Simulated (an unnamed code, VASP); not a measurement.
**KBr: VASP beside the unnamed code**

```
K Br
1.0
     0.00000    3.29250    3.29250
     3.29250    0.00000    3.29250
     3.29250    3.29250    0.00000
K Br
1 1
Direct
  0.00683 0.00683 0.99317
  0.50000 0.50000 0.50000
```

Change from the starting cell: one atom moved.

Alike in both runs: task single point; functional PBE; k mesh 6 × 6 × 6; occupations gaussian, width 0.02 eV; no spin polarisation.

|  | VASP | unnamed code |
| --- | --- | --- |
| version | VASP 6.6.1 | unnamed code |
| potentials or method | VASP PAW PBE potentials, release 64 (K_sv, Br) | scalar-relativistic, plane waves, PAW |
| plane-wave cutoff (eV) | 500 | 420 |
| valence electrons in the cell | 16 | 16 |

```csv
,VASP,unnamed code,unnamed code less VASP
gap on the k mesh at the Fermi level (eV),4.45,4.45,+0.002
least direct gap on the mesh (eV),4.45,4.45,+0.002
pressure (GPa),0.9,0.8,-0.04
rms of the force components (eV/Å),0.034,0.033,-0.0005
```

Atom by atom the forces differ by 0.001 eV/Å (rms over components).
